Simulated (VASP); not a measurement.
## SiGe: single point with PBE+D3(BJ)

System: SiGe, a slab with vacuum.

```
CELL_PARAMETERS angstrom
3.92056 0.00000 0.00000
-1.96028 3.39531 0.00000
0.00000 0.00000 18.67644
ATOMIC_POSITIONS crystal
Si 0.33333 0.66667 0.28476
Si 0.00000 0.50000 0.44410
Ge 0.66667 0.33333 0.24095
Ge 0.66667 0.83333 0.40476
```

| Item | Value |
| --- | --- |
| Program | VASP 6.6.1 |
| Task | single point |
| Functional | PBE |
| Dispersion | D3(BJ) |
| Potentials or basis | VASP PAW PBE potentials, release 64 (Si, Ge_d) |
| Cutoff | 410 eV |
| k mesh | 14 × 14 × 1 |
| Occupations | gaussian, width 0.1 eV |
| Spin | no spin polarisation |
| Dipole correction | yes |
| Further INCAR settings | ALGO = Normal; EDIFF = 1e-06; NBANDS = 26; NELMDL = -8 |

```yaml
Largest_force: 0.285 eV/Å
Band_gap_on_the_k_mesh: 0.37 eV (least direct gap 0.49 eV)
Dispersion_energy_per_atom: -0.242 eV
```

Forces in eV/Å, atoms in the order of the input:
```
Si   0.187  0.108 -0.019
Si  -0.025 -0.014  0.002
Ge  -0.247 -0.143  0.001
Ge   0.085  0.049  0.016
```

Levels at points of the mesh, in eV from the valence-band top:
| k point | band 15 | band 16 | band 17 | band 18 | band 19 | band 20 | band 21 | band 22 |
| --- | --- | --- | --- | --- | --- | --- | --- | --- |
| (0.00, 0.00, 0.00) | -0.83 | -0.77 | -0.43 | -0.09 | 1.38 | 1.84 | 2.11 | 3.22 |
| (0.50, 0.00, 0.00) | -2.62 | -2.51 | -1.38 | -1.27 | 0.53 | 1.68 | 2.26 | 2.69 |
| (0.00, 0.50, 0.00) | -2.89 | -2.15 | -1.78 | -0.79 | 0.67 | 1.26 | 1.74 | 3.41 |

Wall time 13 min on 1 thread of Intel Xeon 8259CL (shared host), peak memory 0.45 GiB.

Caveat: semilocal functionals underestimate gaps, and a narrow one can read as zero.
